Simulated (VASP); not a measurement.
# Fe (Im-3m) in VASP: single point with PBE

Aim: the single point of Fe with PBE.

Everything below comes from runs of VASP 6.6.1. Logs are shortened: lines on timing, memory, paths and dates and some standing lists are left out, and cuts for length are marked.

## Step 1: The cell of the first run

Symmetry: Im-3m, No. 229, cubic system. Conventional cell: a = 2.875 Å, b = 2.875 Å, c = 2.875 Å, α = 90.00°, β = 90.00°, γ = 90.00°. Fe (site symmetry m-3m) has 14 Fe at 2.49 to 2.88 Å within 3.3 Å.

## Step 2: Single point, PBE, non-collinear spin, typed start, spin-orbit coupling

INCAR reads:

```
PREC = Accurate
ENCUT = 600
EDIFF = 1E-6
ISMEAR = 0
SIGMA = 0.1
LREAL = False
LASPH = True
NELM = 200
ALGO = Normal
ISIF = 2
LWAVE = False
LCHARG = False
MAGMOM = 0 0 2.2
LORBIT = 11
LSORBIT = True
GGA_COMPAT = False
LORBMOM = True
LMAXMIX = 4
GGA = PE
NBANDS = 19
```

KPOINTS reads:

```
Automatic mesh
0
Gamma
  5 5 5
```

POSCAR reads:

```
Fe
1.0
   -1.4375000000      1.4375000000      1.4375000000
    1.4375000000     -1.4375000000      1.4375000000
    1.4375000000      1.4375000000     -1.4375000000
Fe
1
Direct
    0.0000000000      0.0000000000      0.0000000000
```

Potentials or basis: VASP PAW PBE potentials, release 64 (Fe).

On the command line:

```bash
$ cat potpaw_PBE.64/Fe/POTCAR > POTCAR
$ mpirun -np 1 vasp_ncl > vasp.out
```

OUTCAR:

```text
PREC = Accurate
   ENCUT = 600
   EDIFF = 1E-6
   ISMEAR = 0
   LREAL = False
   LASPH = True
   NELM = 200
   ISIF = 2
   LORBIT = 11
   LSORBIT = True
   GGA = PE

 ion  position               nearest neighbor table
   1  0.000  0.000  0.000-

  LATTYP: Found a body centered cubic cell.
 ALAT       =     2.8750000000

  Lattice vectors:

 A1 = (  -1.4375000000,   1.4375000000,   1.4375000000)
 A2 = (   1.4375000000,  -1.4375000000,   1.4375000000)
 A3 = (   1.4375000000,   1.4375000000,  -1.4375000000)

Analysis of symmetry for initial positions (statically):
=====================================================================
 Subroutine PRICEL returns:
 Original cell was already a primitive cell.

 Routine SETGRP: Setting up the symmetry group for a
 body centered cubic supercell.

 Subroutine GETGRP returns: Found 48 space group operations
 (whereof 48 operations were pure point group operations)
 out of a pool of 48 trial point group operations.

The static configuration has the point symmetry O_h .

Analysis of symmetry for dynamics (positions and initial velocities):
=====================================================================
 Subroutine PRICEL returns:
 Original cell was already a primitive cell.

 Routine SETGRP: Setting up the symmetry group for a
 body centered cubic supercell.

 Subroutine GETGRP returns: Found 48 space group operations
 (whereof 48 operations were pure point group operations)
 out of a pool of 48 trial point group operations.

The dynamic configuration has the point symmetry O_h .

Analysis of structural, dynamic, and magnetic symmetry:
=====================================================================
 Subroutine PRICEL returns:
 Original cell was already a primitive cell.

 Routine SETGRP: Setting up the symmetry group for a
 body centered cubic supercell.

 Subroutine GETGRP returns: Found  8 space group operations
 (whereof  8 operations were pure point group operations)
 out of a pool of 48 trial point group operations.

The overall configuration has the point symmetry C_4h.

 Subroutine INISYM returns: Found  8 space group operations
 (whereof  8 operations are pure point group operations),
 and found     1 'primitive' translations

----------------------------------------------------------------------------------------

                                     Primitive cell

  volume of cell :      11.8818

  direct lattice vectors                    reciprocal lattice vectors
    -1.437500000  1.437500000  1.437500000     0.000000000  0.347826087  0.347826087
     1.437500000 -1.437500000  1.437500000     0.347826087  0.000000000  0.347826087
     1.437500000  1.437500000 -1.437500000     0.347826087  0.347826087  0.000000000

  length of vectors
     2.489823036  2.489823036  2.489823036     0.491900370  0.491900370  0.491900370

  position of ions in fractional coordinates (direct lattice)
     0.000000000  0.000000000  0.000000000

  ion indices of the primitive-cell ions
   primitive index   ion index
                 1           1

----------------------------------------------------------------------------------------

 KPOINTS: Automatic mesh

Automatic generation of k-mesh.
 Grid dimensions read from file:
 generate k-points for:    5    5    5

 Generating k-lattice:

  Cartesian coordinates                     Fractional coordinates (reciprocal lattice)
     0.000000000  0.069565217  0.069565217     0.200000000  0.000000000  0.000000000
     0.069565217  0.000000000  0.069565217     0.000000000  0.200000000  0.000000000
     0.069565217  0.069565217  0.000000000     0.000000000  0.000000000  0.200000000

  Length of vectors
     0.098380074  0.098380074  0.098380074

  Shift w.r.t. Gamma in fractional coordinates (k-lattice)
     0.000000000  0.000000000  0.000000000

[... 41 lines left out ...]
   LNONCOLLINEAR =      T non collinear calculations
   LSORBIT =      T    spin-orbit coupling
   LASPH  =      T    aspherical Exc in radial PAW
   ENCUT  =  600.0 eV  44.10 Ry    6.64 a.u.   4.97  4.97  4.97*2*pi/ulx,y,z
   NELM   =    200;   NELMIN=  2; NELMDL= -5     # of ELM steps
   EDIFF  = 0.1E-05   stopping-criterion for ELM
   LREAL  =      F    real-space projection
   EDIFFG = 0.1E-04   stopping-criterion for IOM
   NSW    =      0    number of steps for IOM
   IBRION =     -1    ionic relax: 0-MD 1-quasi-New 2-CG
   NFREE  =      0    steps in history (QN), initial steepest desc. (CG)
   ISIF   =      2    stress and relaxation
   ISYM   =      2    0-nonsym 1-usesym 2-fastsym
   POTIM  = 0.5000    time-step for ionic-motion
   TEBEG  =    0.0;   TEEND  =   0.0 temperature during run
   PSTRESS=    0.0 pullay stress
   NELECT =       8.0000    total number of electrons
   NUPDOWN=      -1.0000    fix difference up-down
   EMIN   =  10.00;   EMAX   =-10.00  energy-range for DOS
   EFERMI =   0.00;   METHOD = LEGACY
   ISMEAR =     0;   SIGMA  =   0.10  broadening in eV -4-tet -1-fermi 0-gaus
   EFERMI_NEDOS =   21; number of points for ismear=-14 and -15
   IALGO  =     38    algorithm
   IMIX   =      4    mixing-type and parameters
     AMIX     =   0.40;   BMIX     =  1.00
     AMIX_MAG =   1.60;   BMIX_MAG =  1.00
  volume/ion in A,a.u.               =      11.88        80.18
  Fermi-wavevector in a.u.,A,eV,Ry     =   1.434863  2.711497 28.012091  2.058831
  Thomas-Fermi vector in A             =   2.554224
   LORBIT       =     11    0 simple, 1 ext, 2 COOP (PROOUT), +10 PAW based schemes
   GGA     = PE    functional components
   LHFCALC =     F    Hartree Fock is set to
   AEXX    =    0.0000 exact exchange contribution
   IVDW    =     0    specifies the selected vdW correction
   LEPSILON=     F    determine dielectric tensor
   LRPA    =     F    only Hartree local field effects (RPA)
 Gauss-broadening in eV      SIGMA  =   0.10
  energy-cutoff  :      600.00
  volume of cell :       11.88
 maximum number of plane-waves:       812
   NGX =  9   NGY =  9   NGZ =  9

 number of electron       7.9999996 magnetization      -0.0000000     -0.0000000      2.1117072

 number of electron       7.9999996 magnetization       0.0000000     -0.0000000      2.1117558

 number of electron       7.9999996 magnetization       0.0000000      0.0000000      2.1117631

 Free energy of the ion-electron system (eV)
  ---------------------------------------------------
  ext. energy  EPLUGINS =         0.00000000
  ---------------------------------------------------
  free energy    TOTEN  =        -8.18373404 eV

  energy without entropy =       -8.17489872  energy(sigma->0) =       -8.17931638

 E-fermi :   5.2748     XC(G=0): -12.8770

 val. band max:        5.2739408154   @ k =  -0.4000   0.4000   0.2000
 cond. band min:       5.2763878901   @ k =   0.2000  -0.4000   0.4000
 fundamental gap:      0.0024470747
 Fermi energy:         5.2748265994

 k-point     1 :       0.0000    0.0000    0.0000
  band No.  band energies     occupation
      1      -2.8066      1.00000
      2      -2.6378      1.00000
      3       3.1287      1.00000
      4       3.1575      1.00000
      5       3.1870      1.00000
      6       4.1892      1.00000
[... 439 lines left out ...]
      6       4.8945      1.00000
[... 11 lines left out ...]
     18      21.7412      0.00000
     19      22.4451      0.00000

------------------------ aborting loop because EDIFF is reached ----------------------------------------

  FORCE on cell =-STRESS in cart. coord.  units (eV):
  Direction    XX          YY          ZZ          XY          YZ          ZX
  --------------------------------------------------------------------------------------
  -------------------------------------------------------------------------------------
  Total       -0.7141031     -0.7141031     -0.7210831     -0.0000002     -0.0000000     -0.0000000
  in kB      -96.2915000    -96.2915000    -97.2327051     -0.0000283     -0.0000000     -0.0000000
  external PRESSURE =     -96.6052350 kB  Pullay stress =       0.0000000 kB

 VOLUME and BASIS-vectors are now :
 -----------------------------------------------------------------------------
  energy-cutoff  :      600.00
  volume of cell :       11.88
      direct lattice vectors                 reciprocal lattice vectors
    -1.437500000  1.437500000  1.437500000     0.000000000  0.347826087  0.347826087
     1.437500000 -1.437500000  1.437500000     0.347826087  0.000000000  0.347826087
     1.437500000  1.437500000 -1.437500000     0.347826087  0.347826087  0.000000000

 POSITION                                       TOTAL-FORCE (eV/Angst)
 -----------------------------------------------------------------------------------
      0.00000      0.00000      0.00000         0.000000      0.000000     -0.000000
 -----------------------------------------------------------------------------------
    total drift:                                0.000000     -0.000000      0.000000

  FREE ENERGIE OF THE ION-ELECTRON SYSTEM (eV)
  ---------------------------------------------------
  free  energy   TOTEN  =        -8.1837340408 eV

  energy  without entropy=       -8.1748987239  energy(sigma->0) =       -8.17931638

 orbital moment (x)

 # of ion     p       d       tot
 ----------------------------------------
  1        -0.000  -0.000  -0.000
 ----------------------------------------
           -0.000  -0.000  -0.000

 orbital moment (y)

 # of ion     p       d       tot
 ----------------------------------------
  1        -0.000  -0.000  -0.000
 ----------------------------------------
           -0.000  -0.000  -0.000

 orbital moment (z)

 # of ion     p       d       tot
 ----------------------------------------
  1         0.000   0.051   0.051
 ----------------------------------------
            0.000   0.051   0.051

 Spin-Orbit-Coupling matrix elements

 Ion:    1  E_soc:     -0.0132401
 l=   1
     0.0000000    -0.0003290    -0.0003029
    -0.0003290     0.0000000    -0.0003290
    -0.0003029    -0.0003290     0.0000000
 l=   2
     0.0000000    -0.0004855     0.0000000    -0.0004855    -0.0013261
    -0.0004855     0.0000000    -0.0010790    -0.0004786    -0.0003628
     0.0000000    -0.0010790     0.0000000    -0.0010790     0.0000000
    -0.0004855    -0.0004786    -0.0010790     0.0000000    -0.0003628
    -0.0013261    -0.0003628     0.0000000    -0.0003628     0.0000000
 l=   3
     0.0000000     0.0000000     0.0000000     0.0000000     0.0000000     0.0000000     0.0000000
     0.0000000     0.0000000     0.0000000     0.0000000     0.0000000     0.0000000     0.0000000
     0.0000000     0.0000000     0.0000000     0.0000000     0.0000000     0.0000000     0.0000000
     0.0000000     0.0000000     0.0000000     0.0000000     0.0000000     0.0000000     0.0000000
     0.0000000     0.0000000     0.0000000     0.0000000     0.0000000     0.0000000     0.0000000
     0.0000000     0.0000000     0.0000000     0.0000000     0.0000000     0.0000000     0.0000000
     0.0000000     0.0000000     0.0000000     0.0000000     0.0000000     0.0000000     0.0000000

 total charge

# of ion       s       p       d       tot
------------------------------------------
    1        0.468   0.517   6.189   7.174

 magnetization (x)

# of ion       s       p       d       tot
------------------------------------------
    1        0.000   0.000   0.000   0.000

 magnetization (y)

# of ion       s       p       d       tot
------------------------------------------
    1        0.000   0.000   0.000   0.000

 magnetization (z)

# of ion       s       p       d       tot
------------------------------------------
    1       -0.013  -0.048   2.174   2.113
```

It took 63 s on 1 thread of Intel Xeon (Emerald Rapids), shared host; peak memory 0.16 GiB.

Results:

- Free energy: -8.1837 eV
- Pressure: -9.7 GPa
- Net moment: 2.11 μB per cell
- Valence electrons inside the program's atomic spheres: Fe 7.17

Stress tensor (GPa, compression positive):
```
-9.63  0.00  0.00
 0.00 -9.63  0.00
 0.00  0.00 -9.72
```

Moments on the atoms (μB; x, y, z):
```
Fe  0.00 0.00 2.11
```

Caveat: the k points lie up to 0.62 Å⁻¹ apart.
